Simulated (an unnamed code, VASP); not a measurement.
Two plane-wave programs on CaO

```xyz
2
Lattice="0.0000 2.3557 2.3557 2.3557 0.0000 2.3557 2.3557 2.3557 0.0000" Properties=species:S:1:pos:R:3 pbc="T T T"
Ca    0.0000    0.0000    0.0000
O     2.3557    2.3557    2.3557
```

Alike in both runs: task relaxation of cell and atoms; functional LDA; k mesh 8 × 8 × 8; occupations gaussian, width 0.02 eV; no spin polarisation.

|  | VASP | unnamed code |
| --- | --- | --- |
| version | VASP 6.6.1 | unnamed code |
| potentials or method | VASP PAW LDA potentials, release 64 (Ca_sv, O), cutoff 600 eV | scalar-relativistic, plane waves, PAW |
| valence electrons in the cell | 16 | 16 |

```csv
,VASP,unnamed code,unnamed code less VASP
"gap on the k mesh at the Fermi level, each at its own relaxed structure (eV)",3.43,3.45,+0.023
relaxed volume (Å³/atom),13.13,13.04,-0.087
relaxed cell length with the largest relative difference (Å),3.336,3.329,-0.0074
```

LDA's correlation is that of Perdew and Zunger in VASP and of Perdew and Wang (1992) in the unnamed code.

Time and hardware:

- unnamed code: 1.2 s of wall time on 4 threads of an Arm Neoverse V1, started by `dft run input.yaml --threads 4 --pin off --max-ram 10240MiB --backend cpu --events-out ev --progress --plain --runs-dir out`.

Each run was timed once on a host shared with other jobs, which can slow it. The unnamed code's time covers its whole relaxation, of 4 steps. The unnamed code was a development build.
